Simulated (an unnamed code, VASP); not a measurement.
# Two plane-wave programs on Ti

INCAR

```
SYSTEM = Ti
  PREC = Accurate
  ENCUT = 520
  EDIFF = 1E-7
  ISMEAR = 0
  SIGMA = 0.15
  LREAL = .FALSE.
  LASPH = .TRUE.
  NELM = 60
  ALGO = Fast
  ISIF = 2
  LWAVE = .FALSE.
  LCHARG = .TRUE.
  GGA = PE
  LELF = .TRUE.
  LVHAR = .TRUE.
  NBANDS = 12
```

KPOINTS

```
regular mesh
0
G
  26 26 26
  0 0 0
```

POSCAR

```
Ti
1.0
   -1.7905280400      1.6277527636      1.6277527636
    1.7905280400     -1.6277527636      1.6277527636
    1.7905280400      1.6277527636     -1.6277527636
Ti
1
Direct
    0.0000000000      0.0000000000      0.0000000000
```

Input for the unnamed code:

```yaml
crystal:
  lattice:
    - [-1.79052804, 1.6277527636, 1.6277527636]
    - [1.79052804, -1.6277527636, 1.6277527636]
    - [1.79052804, 1.6277527636, -1.6277527636]
  atoms:
    - { symbol: Ti, position: [0.0, 0.0, 0.0] }
basis:
  ecutwfc: 420
kpoints:
  mp_grid: { grid: [26, 26, 26] }
hamiltonian:
  xc: pbe
scf:
  occupations: { method: gaussian, width: 0.15 }
output:
  forces: true
  stress: true
  eigenvalues: true
```

Change from the starting cell: strain +0.1000 x Voigt [1, 0, 0, 0, 0, 0], atoms carried along.

Alike in both runs: task single point; functional PBE; k mesh 26 × 26 × 26; occupations gaussian, width 0.15 eV; no spin polarisation.

```csv
,VASP,unnamed code
version,VASP 6.6.1,unnamed code
potentials or method,"VASP PAW PBE potentials, release 64 (Ti_sv)","scalar-relativistic, plane waves, PAW"
plane-wave cutoff (eV),520,420
valence electrons in the cell,12,12
```

```tsv
	VASP	unnamed code	unnamed code less VASP
gap on the k mesh at the Fermi level (eV)	none	none	-
pressure (GPa)	-8.5	-8.3	+0.15
traceless stress, the component that is largest in VASP (GPa)	1.49	1.49	0.000
```

A gap of «none» marks a metal or a gap that the smearing closes.

Cost of the runs:

- unnamed code: 9.8 s of wall time on 1 thread of an AMD EPYC 7R13 (Zen 3), started by `dft run input.yaml --threads 1 --pin off --max-ram 2560MiB --backend cpu --events-out ev --progress --plain --runs-dir out`.

Each time is that of a single run on a shared host, so it is rough. A run may also have computed things that aren't shown. The unnamed code was a development build.
